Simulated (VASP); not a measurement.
# ZnSn6O16 (a cell with a defect) in VASP: notebook

Runs on ZnSn6O16 (a cell with a defect). Level: PBE. Tasks: single point.

Program: VASP 6.6.1. These are calculated values, not measurements. Logs are shortened: lines on timing, memory, paths and dates and some standing lists are left out, and cuts for length are marked.

## (1) The cell of the first run

The cell holds a defect, 23 atoms: a = 6.827 Å, b = 6.827 Å, c = 6.476 Å, α = 90.00°, β = 90.00°, γ = 90.00°.

## (2) Single point, PBE

INCAR

```
PREC = Accurate
ENCUT = 520
EDIFF = 1E-6
ISMEAR = -1
SIGMA = 0.01
LREAL = F
LASPH = T
NELM = 120
ALGO = Normal
ISIF = 2
LWAVE = F
LCHARG = F
GGA = PE
NELECT = 196.0
NBANDS = 113
GGA_COMPAT = F
```

KPOINTS

```
Automatic mesh
0
Gamma
  1 1 1
  0.25 0.25 0.25
```

POSCAR

```
ZnSn6O16
1.0
    4.8274600300      4.8274600300      0.0000000000
   -4.8274600300      4.8274600300      0.0000000000
    0.0000000000      0.0000000000      6.4759066800
Sn Zn O
6 1 16
Direct
    0.0025274185      0.4996985928      0.2516369388
    0.4991940776     -0.0009048841      0.2443574170
    0.0004739278     -0.0003235985     -0.0004959326
   -0.0016319633      0.4998346181      0.7472516672
    0.5017606538     -0.0002180464      0.7546294245
    0.0004733961     -0.0003186858      0.4995180513
    0.5004607459      0.4992842055     -0.0006509137
    0.0069072433      0.8100645430      0.2514111100
    0.5020958844      0.2905773377      0.2222591262
   -0.0034585306      0.1894435686      0.2509087435
    0.4896911592      0.7071361811      0.2217999766
    0.2936519318      0.0064729395     -0.0026975916
    0.8131007142      0.5046835681      0.0012161229
    0.1879030422      0.4950927074     -0.0023007485
    0.7072480538     -0.0077320685      0.0016684604
    0.0044540530      0.8100208622      0.7481146937
    0.5112673676      0.2916962452      0.7765905132
   -0.0059072815      0.1894274319      0.7476330030
    0.4987895243      0.7082455521      0.7768359390
    0.3040772773      0.0035724521      0.5003950545
    0.8124539072      0.5071476347      0.4985042618
    0.1884507004      0.4925766662      0.5003452052
    0.6968752569     -0.0051031661      0.4985540647
```

Potentials or basis: VASP PAW PBE potentials, release 64 (Sn_d, Zn, O).

Run with:

```
$ cat potpaw_PBE.64/Sn_d/POTCAR potpaw_PBE.64/Zn/POTCAR potpaw_PBE.64/O/POTCAR > POTCAR
$ mpirun -np 1 vasp_std > vasp.out
```

OUTCAR:

```text
PREC = Accurate
   ENCUT = 520
   EDIFF = 1E-6
   ISMEAR = -1
   LREAL = F
   LASPH = T
   NELM = 120
   ISIF = 2
   GGA = PE
   NELECT = 196.0

 ion  position               nearest neighbor table
   1  0.003  0.500  0.252-  22 2.05  21 2.06  13 2.07  14 2.08  10 2.12   8 2.12   4 3.21   4 3.27

   2  0.499  0.999  0.244-   9 2.00  11 2.00  15 2.12  20 2.13  12 2.13  23 2.13   5 3.17   5 3.30
                             3 3.76
   3  0.000  1.000  1.000-  12 2.00  15 2.00  16 2.08  10 2.08   8 2.08  18 2.08   6 3.24   6 3.24
                             2 3.76   5 3.76
   4  0.998  0.500  0.747-  21 2.05  22 2.06  13 2.08  14 2.08  16 2.12  18 2.12   1 3.21   1 3.27

   5  0.502  1.000  0.755-  19 2.00  17 2.00  12 2.12  23 2.13  15 2.13  20 2.13   2 3.17   2 3.30
                             3 3.76
   6  0.000  1.000  0.500-   8 2.06  18 2.06  16 2.07  10 2.07  20 2.07  23 2.07   3 3.24   3 3.24

   7  0.500  0.499  0.999-  11 2.02  17 2.02  19 2.03   9 2.03  14 2.13  13 2.13
   8  0.007  0.810  0.251-   6 2.06   3 2.08   1 2.12
   9  0.502  0.291  0.222-   2 2.00   7 2.03
  10  0.997  0.189  0.251-   6 2.07   3 2.08   1 2.12
  11  0.490  0.707  0.222-   2 2.00   7 2.02
  12  0.294  0.006  0.997-   3 2.00   5 2.12   2 2.13
  13  0.813  0.505  0.001-   1 2.07   4 2.08   7 2.13
  14  0.188  0.495  0.998-   4 2.08   1 2.08   7 2.13
  15  0.707  0.992  0.002-   3 2.00   2 2.12   5 2.13
  16  0.004  0.810  0.748-   6 2.07   3 2.08   4 2.12
  17  0.511  0.292  0.777-   5 2.00   7 2.02
  18  0.994  0.189  0.748-   6 2.06   3 2.08   4 2.12
  19  0.499  0.708  0.777-   5 2.00   7 2.03
  20  0.304  0.004  0.500-   6 2.07   2 2.13   5 2.13
  21  0.812  0.507  0.499-   4 2.05   1 2.06
  22  0.188  0.493  0.500-   1 2.05   4 2.06
  23  0.697  0.995  0.499-   6 2.07   5 2.13   2 2.13

  LATTYP: Found a simple tetragonal cell.
 ALAT       =     6.8270594462
 C/A-ratio  =     0.9485645659

  Lattice vectors:

 A1 = (   4.8274600300,   4.8274600300,   0.0000000000)
 A2 = (  -4.8274600300,   4.8274600300,   0.0000000000)
 A3 = (   0.0000000000,   0.0000000000,   6.4759066800)

Analysis of symmetry for initial positions (statically):
=====================================================================
 Subroutine PRICEL returns:
 Original cell was already a primitive cell.

 Routine SETGRP: Setting up the symmetry group for a
 simple tetragonal supercell.

 Subroutine GETGRP returns: Found  1 space group operations
 (whereof  1 operations were pure point group operations)
 out of a pool of 16 trial point group operations.

The static configuration has the point symmetry C_1 .

Analysis of symmetry for dynamics (positions and initial velocities):
=====================================================================
 Subroutine PRICEL returns:
 Original cell was already a primitive cell.

 Routine SETGRP: Setting up the symmetry group for a
 simple tetragonal supercell.

 Subroutine GETGRP returns: Found  1 space group operations
 (whereof  1 operations were pure point group operations)
 out of a pool of 16 trial point group operations.

The dynamic configuration has the point symmetry C_1 .

 Subroutine INISYM returns: Found  1 space group operations
 (whereof  1 operations are pure point group operations),
 and found     1 'primitive' translations

----------------------------------------------------------------------------------------

                                     Primitive cell

  volume of cell :     301.8339

  direct lattice vectors                    reciprocal lattice vectors
     4.827460030  4.827460030  0.000000000     0.103574136  0.103574136  0.000000000
    -4.827460030  4.827460030  0.000000000    -0.103574136  0.103574136  0.000000000
     0.000000000  0.000000000  6.475906680     0.000000000  0.000000000  0.154418532

  length of vectors
     6.827059446  6.827059446  6.475906680     0.146475947  0.146475947  0.154418532

  position of ions in fractional coordinates (direct lattice)
     0.002527419  0.499698593  0.251636939
     0.499194078  0.999095116  0.244357417
     0.000473928  0.999676401  0.999504067
     0.998368037  0.499834618  0.747251667
     0.501760654  0.999781954  0.754629425
     0.000473396  0.999681314  0.499518051
[... 15 lines left out ...]
     0.188450700  0.492576666  0.500345205
     0.696875257  0.994896834  0.498554065

  ion indices of the primitive-cell ions
   primitive index   ion index
                 1           1
                 2           2
                 3           3
                 4           4
                 5           5
                 6           6
[... 15 lines left out ...]
                22          22
                23          23

----------------------------------------------------------------------------------------

 KPOINTS: Automatic mesh

Automatic generation of k-mesh.
 Grid dimensions read from file:
 generate k-points for:    1    1    1

 Generating k-lattice:

  Cartesian coordinates                     Fractional coordinates (reciprocal lattice)
     0.103574136  0.103574136  0.000000000     1.000000000  0.000000000  0.000000000
    -0.103574136  0.103574136  0.000000000     0.000000000  1.000000000  0.000000000
     0.000000000  0.000000000  0.154418532     0.000000000  0.000000000  1.000000000

  Length of vectors
     0.146475947  0.146475947  0.154418532

  Shift w.r.t. Gamma in fractional coordinates (k-lattice)
     0.250000000  0.250000000  0.250000000

 Subroutine IBZKPT returns following result:
 ===========================================

 Found      4 irreducible k-points:

 Following reciprocal coordinates:
            Coordinates               Weight
  0.250000  0.250000  0.250000      2.000000
 -0.250000  0.250000  0.250000      2.000000
 -0.250000 -0.250000  0.250000      2.000000
  0.250000 -0.250000  0.250000      2.000000
   k-points           NKPTS =      4   k-points in BZ     NKDIM =      4   number of bands    NBANDS=    113
   number of dos      NEDOS =    301   number of ions     NIONS =     23
   total plane-waves  NPLWV = 139968
   dimension x,y,z NGX =    54 NGY =   54 NGZ =   48
   dimension x,y,z NGXF=   108 NGYF=  108 NGZF=   96
   ions per type =               6   1  16
   NGX,Y,Z   is equivalent  to a cutoff of  13.15, 13.15, 12.32 a.u.
   NGXF,Y,Z  is equivalent  to a cutoff of  26.30, 26.30, 24.64 a.u.
 SYSTEM =  unknown system
   PREC   = accura    normal or accurate (medium, high low for compatibility)
   ISTART =      0    job   : 0-new  1-cont  2-samecut
   ICHARG =      2    charge: 1-file 2-atom 10-const
   ISPIN  =      1    spin polarized calculation?
   LNONCOLLINEAR =      F non collinear calculations
   LSORBIT =      F    spin-orbit coupling
   LASPH  =      T    aspherical Exc in radial PAW
   ENCUT  =  520.0 eV  38.22 Ry    6.18 a.u.  12.69 12.69 12.04*2*pi/ulx,y,z
   NELM   =    120;   NELMIN=  2; NELMDL= -5     # of ELM steps
   EDIFF  = 0.1E-05   stopping-criterion for ELM
   LREAL  =      F    real-space projection
   EDIFFG = 0.1E-04   stopping-criterion for IOM
   NSW    =      0    number of steps for IOM
   IBRION =     -1    ionic relax: 0-MD 1-quasi-New 2-CG
   NFREE  =      0    steps in history (QN), initial steepest desc. (CG)
   ISIF   =      2    stress and relaxation
   ISYM   =      2    0-nonsym 1-usesym 2-fastsym
   POTIM  = 0.5000    time-step for ionic-motion
   TEBEG  =    0.0;   TEEND  =   0.0 temperature during run
   PSTRESS=    0.0 pullay stress
   NELECT =     196.0000    total number of electrons
   NUPDOWN=      -1.0000    fix difference up-down
   EMIN   =  10.00;   EMAX   =-10.00  energy-range for DOS
   EFERMI =   0.00;   METHOD = LEGACY
   ISMEAR =    -1;   SIGMA  =   0.01  broadening in eV -4-tet -1-fermi 0-gaus
   EFERMI_NEDOS =   21; number of points for ismear=-14 and -15
   IALGO  =     38    algorithm
   IMIX   =      4    mixing-type and parameters
     AMIX     =   0.40;   BMIX     =  1.00
     AMIX_MAG =   1.60;   BMIX_MAG =  1.00
  volume/ion in A,a.u.               =      13.12        88.56
  Fermi-wavevector in a.u.,A,eV,Ry     =   1.417656  2.678981 27.344290  2.009749
  Thomas-Fermi vector in A             =   2.538863
   LORBIT       =      0    0 simple, 1 ext, 2 COOP (PROOUT), +10 PAW based schemes
   GGA     = PE    functional components
   LHFCALC =     F    Hartree Fock is set to
   AEXX    =    0.0000 exact exchange contribution
   IVDW    =     0    specifies the selected vdW correction
   LEPSILON=     F    determine dielectric tensor
   LRPA    =     F    only Hartree local field effects (RPA)
 non-spin polarized calculation
  energy-cutoff  :      520.00
  volume of cell :      301.83
 maximum number of plane-waves:      8114
 NGX is ok and might be reduce to    50
   NGX = 25   NGY = 25   NGZ = 25

 number of electron     196.0000031 magnetization

 Free energy of the ion-electron system (eV)
  ---------------------------------------------------
  ext. energy  EPLUGINS =         0.00000000
  ---------------------------------------------------
  free energy    TOTEN  =      -111.14204434 eV

  energy without entropy =     -111.12722727  energy(sigma->0) =     -111.13463580

 E-fermi :   4.1591     XC(G=0): -10.6238

 val. band max:        4.1444080572   @ k =   0.2500  -0.2500   0.2500
 cond. band min:       4.1749197941   @ k =  -0.2500   0.2500   0.2500
 fundamental gap:      0.0305117369
 Fermi energy:         4.1590992574

 k-point     1 :       0.2500    0.2500    0.2500
  band No.  band energies     occupation
      1     -18.0208      2.00000
      2     -17.9665      2.00000
      3     -17.7766      2.00000
      4     -17.5055      2.00000
      5     -17.4157      2.00000
      6     -17.2877      2.00000
[... 102 lines left out ...]
    109      11.7561      0.00000
    110      11.9063      0.00000

 k-point     2 :      -0.2500    0.2500    0.2500
  band No.  band energies     occupation
      1     -18.0208      2.00000
      2     -17.9660      2.00000
      3     -17.7777      2.00000
      4     -17.5055      2.00000
      5     -17.4153      2.00000
      6     -17.2877      2.00000
[... 102 lines left out ...]
    109      11.7495      0.00000
    110      11.8884      0.00000

 k-point     3 :      -0.2500   -0.2500    0.2500
  band No.  band energies     occupation
      1     -18.0205      2.00000
      2     -17.9662      2.00000
      3     -17.7778      2.00000
      4     -17.5059      2.00000
      5     -17.4151      2.00000
      6     -17.2877      2.00000
[... 102 lines left out ...]
    109      11.7452      0.00000
    110      11.9039      0.00000

 k-point     4 :       0.2500   -0.2500    0.2500
  band No.  band energies     occupation
      1     -18.0205      2.00000
      2     -17.9667      2.00000
      3     -17.7767      2.00000
      4     -17.5059      2.00000
      5     -17.4155      2.00000
      6     -17.2877      2.00000
[... 102 lines left out ...]
    109      11.7650      0.00000
    110      11.8954      0.00000
 [bands above 110 left out]

------------------------ aborting loop because EDIFF is reached ----------------------------------------

  FORCE on cell =-STRESS in cart. coord.  units (eV):
  Direction    XX          YY          ZZ          XY          YZ          ZX
  --------------------------------------------------------------------------------------
  -------------------------------------------------------------------------------------
  Total       47.2847576     48.1857087     42.1345441      1.5713276      0.2088913      0.0823346
  in kB      250.9942651    255.7766427    223.6561943      8.3408318      1.1088251      0.4370438
  external PRESSURE =     243.4757007 kB  Pullay stress =       0.0000000 kB

 VOLUME and BASIS-vectors are now :
 -----------------------------------------------------------------------------
  energy-cutoff  :      520.00
  volume of cell :      301.83
      direct lattice vectors                 reciprocal lattice vectors
     4.827460030  4.827460030  0.000000000     0.103574136  0.103574136  0.000000000
    -4.827460030  4.827460030  0.000000000    -0.103574136  0.103574136  0.000000000
     0.000000000  0.000000000  6.475906680     0.000000000  0.000000000  0.154418532

 POSITION                                       TOTAL-FORCE (eV/Angst)
 -----------------------------------------------------------------------------------
     -2.40007      2.42448      1.62958        -0.013097      0.002007      0.020379
     -2.41325      7.23293      1.58244         0.024499     -0.038893      0.009207
     -4.82361      4.82819      6.47270        -0.002869     -0.002482      0.002868
      2.40665      7.23251      4.83913         0.016694      0.005366     -0.020613
     -2.40418      7.24864      4.88691        -0.021990      0.030369     -0.011850
     -4.82364      4.82821      3.23483         0.000196     -0.000309     -0.001355
[... 15 lines left out ...]
     -1.46816      3.28763      3.24019         0.035438      0.074608      0.038176
     -1.43869      8.16696      3.22859        -0.020312      0.015070     -0.014799
 -----------------------------------------------------------------------------------
    total drift:                               -0.001579     -0.000270      0.000364

  FREE ENERGIE OF THE ION-ELECTRON SYSTEM (eV)
  ---------------------------------------------------
  free  energy   TOTEN  =      -111.1420443386 eV

  energy  without entropy=     -111.1272272676  energy(sigma->0) =     -111.13463580
```

Wall time 4.5 min (1 thread of Intel Xeon Platinum 8559C (Emerald Rapids), shared host); peak memory 0.39 GiB.

Results:

| Quantity | Value |
| --- | --- |
| Free energy | -111.1420 eV |
| Largest force | 0.091 eV/Å |

Forces in eV/Å, atoms in the order of the input:
```
Sn  -0.013  0.002  0.020
Sn   0.024 -0.039  0.009
Sn  -0.003 -0.002  0.003
Sn   0.017  0.005 -0.021
Sn  -0.022  0.030 -0.012
Sn   0.000  0.000 -0.001
Zn   0.000  0.000  0.002
O    0.013 -0.038 -0.030
O   -0.008  0.063  0.035
O   -0.019  0.031  0.013
O   -0.004  0.031  0.053
O    0.017 -0.023  0.021
O   -0.029 -0.038 -0.011
O    0.034  0.020  0.007
O   -0.019  0.039 -0.022
O    0.017 -0.033 -0.014
O    0.002 -0.028 -0.039
O   -0.012  0.034  0.023
O    0.006 -0.058 -0.043
O    0.014 -0.006  0.016
O   -0.031 -0.079 -0.033
O    0.035  0.075  0.038
O   -0.020  0.015 -0.015
```

Caveat: the cell carries a net charge on a neutralising background, which shifts energy and pressure; the cell is charged against a uniform background, so pressure and absolute levels hang on convention; spin-orbit coupling is left out, which moves the levels of the heavy elements.

[end of part 1 of 2]
